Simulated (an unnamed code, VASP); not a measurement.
## BN: VASP beside the unnamed code

The input INCAR:

```
SYSTEM = BN
ALGO = Normal ; EDIFF = 1E-6
ENCUT = 600 ; GGA = CA
GGA_COMPAT = .False. ; ISIF = 2
ISMEAR = 0 ; LASPH = .True.
LCHARG = .False. ; LREAL = .False.
LWAVE = .False. ; NBANDS = 11
NELM = 120 ; PREC = Accurate
SIGMA = 0.1
```

KPOINTS

```
k-points
0
Gamma
  8 8 8
  0 0 0
```

File POSCAR:

```
BN
1.0
    0.0000000000      1.8130010000      1.8130010000
    1.8130010000      0.0000000000      1.8130010000
    1.8130010000      1.8130010000      0.0000000000
B N
1 1
Direct
    0.0000000000      0.0000000000      0.0000000000
    0.7500000000      0.7500000000      0.7500000000
```

Input for the unnamed code:

```yaml
crystal:
  lattice:
    - [0.0, 1.813001, 1.813001]
    - [1.813001, 0.0, 1.813001]
    - [1.813001, 1.813001, 0.0]
  atoms:
    - { symbol: B, position: [0.0, 0.0, 0.0] }
    - { symbol: "N", position: [0.75, 0.75, 0.75] }
basis:
  ecutwfc: 520.0
kpoints:
  mp_grid: { grid: [8, 8, 8] }
hamiltonian:
  xc: lda
  pseudopotentials: { kind: paw, paw: { folder: soft_1 } }
scf:
  occupations: { method: gaussian, width: 0.1 }
output:
  forces: true
  stress: true
  eigenvalues: true
```

Alike in both runs: task single point; functional LDA; k mesh 8 × 8 × 8; occupations gaussian, width 0.1 eV; no spin polarisation.

|  | VASP | unnamed code |
| --- | --- | --- |
| version | VASP 6.6.1 | unnamed code |
| potentials or method | VASP PAW LDA potentials, release 64 (B, N), cutoff 600 eV | scalar-relativistic, plane waves, PAW |
| valence electrons in the cell | 8 | 8 |

```tsv
	VASP	unnamed code	unnamed code less VASP
gap on the k mesh at the Fermi level (eV)	4.33	4.34	+0.010
least direct gap on the mesh (eV)	8.64	8.65	+0.006
pressure (GPa)	-13.6	-14.3	-0.79
```

LDA's correlation is that of Perdew and Zunger in VASP and of Perdew and Wang (1992) in the unnamed code.

Run times:

- unnamed code: 1.2 s of wall time on 1 thread of an Arm Neoverse N1, started by `dft run input.yaml --threads 1 --pin off --max-ram 2048MiB --backend cpu --events-out ev --progress --plain --runs-dir out`.

Each time is that of a single run on a shared host, so it is rough. A run may also have computed things that aren't shown. The unnamed code was a development build.
